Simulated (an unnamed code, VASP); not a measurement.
Two plane-wave programs on SnO

File INCAR:

```
PREC = Accurate
ENCUT = 520
EDIFF = 1E-8
ISMEAR = -1
SIGMA = 0.02
LREAL = False
LASPH = True
NELM = 100
ALGO = Normal
ISIF = 2
LWAVE = False
LCHARG = False
GGA = PE
LEFG = True
NBANDS = 28
```

The input KPOINTS:

```
regular mesh
0
Gamma
  8 8 6
```

The input POSCAR:

```
SnO
1.0
    3.7986000000      0.0000000000      0.0000000000
    0.0000000000      3.7986000000      0.0000000000
    0.0000000000      0.0000000000      4.8408000000
Sn O
2 2
Direct
    0.5000000000      0.0000000000      0.2369000000
    0.0000000000      0.5000000000      0.7631000000
    0.0000000000      0.0000000000      0.0000000000
    0.5000000000      0.5000000000      0.0000000000
```

Input for the unnamed code:

```yaml
crystal:
  lattice:
    - [3.7986, 0.0, 0.0]
    - [0.0, 3.7986, 0.0]
    - [0.0, 0.0, 4.8408]
  atoms:
    - { symbol: Sn, position: [0.5, 0.0, 0.2369] }
    - { symbol: Sn, position: [0.0, 0.5, 0.7631] }
    - { symbol: O, position: [0.0, 0.0, 0.0] }
    - { symbol: O, position: [0.5, 0.5, 0.0] }
kpoints:
  mp_grid: { grid: [8, 8, 6] }
scf:
  occupations: { method: fermi_dirac, width: 0.02 }
hamiltonian:
  xc: pbe
  pseudopotentials: { kind: paw }
output:
  forces: true
  stress: true
  populations: true
  efg:
    quadrupole_moments_barn: { Sn: -0.132, O: -0.02558 }
    contact_densities: true
```

Alike in both runs: task electric field gradients; functional PBE; k mesh 8 × 8 × 6; occupations fermi-dirac, width 0.02 eV; no spin polarisation.

|  | VASP | unnamed code |
| --- | --- | --- |
| version | VASP 6.6.1 | unnamed code |
| potentials or method | VASP PAW PBE potentials, release 64 (Sn_d, O) | plane-wave PAW, scalar-relativistic |
| plane-wave cutoff (eV) | 520 | 420 |
| valence electrons in the cell | 40 | 40 |

```csv
,VASP,unnamed code,unnamed code less VASP
pressure (GPa),5.1,4.8,-0.25
"traceless stress, the component that is largest in VASP (GPa)",-0.77,-0.79,-0.018
rms of the force components (eV/Å),0.241,0.205,-0.0356
size of Vzz on the site where it differs most (V/Å²),166.4,176.2,+9.81
```

Atom by atom the forces differ by 0.036 eV/Å (rms over components). The functional is the same, so the differences come from potentials, cutoffs and numerics.

How long it took:

|  | unnamed code | VASP |
| --- | --- | --- |
| wall time | 4.6 s | not given |
| run on | 1 thread | 1 core |
| processor | Intel Xeon 6975P-C (Granite Rapids) | virtual AMD Turin |
| launch command | `dft run input.yaml --threads 1 --pin off --max-ram 3072MiB --backend cpu --events-out ev --progress --plain --runs-dir out` | `mpirun -np 1 vasp_std > vasp.out` |

Each run was timed once on a shared host, so it is rough. A run may also have computed things that aren't shown. The unnamed code was a development build.
